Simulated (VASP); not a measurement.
Write the native input for VASP 6.6.1 that does the following.

```yaml
Task: single point
Functional: PBE
Potentials_or_basis: VASP PAW PBE potentials, release 64 (Al, Ga_d)
Cutoff: 500 eV
k_mesh: 18 × 18 × 18
Occupations: gaussian, width 0.1 eV
Spin: no spin polarisation
Dipole_correction: no
Further_INCAR_settings: ALGO = Normal; EDIFF = 1e-06; NBANDS = 15
```

The structure of AlGa lies in POSCAR:

```
AlGa
1.0
    0.0000000000      2.6952348144      2.6952348144
    2.6952348144      0.0000000000      2.6952348144
    2.6952348144      2.6952348144      0.0000000000
Al Ga
1 1
Direct
    0.0000000000      0.0000000000      0.0000000000
    0.5000000000      0.5000000000      0.5000000000
```

The cell was generated, and may not be a known phase.

These files were run (other wordings do the same):

INCAR

```
PREC = Accurate
ENCUT = 500
EDIFF = 1E-6
ISMEAR = 0
SIGMA = 0.1
LREAL = False
LASPH = True
NELM = 120
ALGO = Normal
ISIF = 2
LWAVE = False
LCHARG = False
GGA = PE
NBANDS = 15
GGA_COMPAT = False
```

KPOINTS

```
Automatic mesh
0
Gamma
  18 18 18
```

Potentials or basis: VASP PAW PBE potentials, release 64 (Al, Ga_d).

The run is started by

```console
$ cat potpaw_PBE.64/Al/POTCAR potpaw_PBE.64/Ga_d/POTCAR > POTCAR
$ mpirun -np 1 vasp_std > vasp.out
```

It gave:

```
Pressure               : 0.0 GPa
Band gap on the k mesh : zero (bands 8 and 9 overlap by 5.52 eV)
```

Run time: 96 s on 1 thread of Intel Xeon 8481C, with other jobs on the host, peak memory 0.23 GiB.
